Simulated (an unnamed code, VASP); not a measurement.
**IrRu2: VASP beside the unnamed code**

```
CELL_PARAMETERS angstrom
4.59828 0.00000 0.00000
-2.29914 3.98223 0.00000
0.00000 0.00000 2.51730
ATOMIC_POSITIONS crystal
Ru 0.33333 0.66667 0.50000
Ru 0.66667 0.33333 0.50000
Ir 0.00000 0.00000 0.50000
```

Alike in both runs: functional PBE; k mesh 12 × 12 × 18; occupations gaussian, width 0.1 eV; no spin polarisation.

The unnamed code relaxed the structure, and its values are those at the end. VASP's run is a single point on that final structure, the one shown.

```csv
,VASP,unnamed code
version,VASP 6.6.1,unnamed code
potentials or method,"VASP PAW PBE potentials, release 64 (Ru_pv, Ir)","scalar-relativistic, plane waves, PAW"
plane-wave cutoff (eV),520,420
valence electrons in the cell,37,49
```

The unnamed code gave:

| Property | Result |
| --- | --- |
| gap on the k mesh at the Fermi level (eV) | none |
| pressure (GPa) | 0.0 |

Problem. Which values does VASP return?

Solution. gap on the k mesh at the Fermi level (eV): none; pressure (GPa): 0.1.

A gap of «none» marks a metal or a gap that the smearing closes. VASP's potentials hold 37 valence electrons a cell and the unnamed code's 49, so a difference there can come from the potentials and not from the codes.

Neither program's run includes spin-orbit coupling.

Run times:

|  | VASP | unnamed code |
| --- | --- | --- |
| wall time | not given | 40 s |
| run on | 1 core | 1 thread |
| processor | Intel Xeon 6975P-C (Granite Rapids) | Intel Xeon Gold 6455B (Sapphire Rapids) |
| launch command | `mpirun -np 1 vasp_std > vasp.out` | `dft run input.yaml --threads 1 --pin off --max-ram 2560MiB --backend cpu --events-out ev --progress --plain --runs-dir out` |

Each time is that of a single run on a shared host, so it is rough. The unnamed code's time covers its whole relaxation, of 6 steps. The unnamed code was a development build.
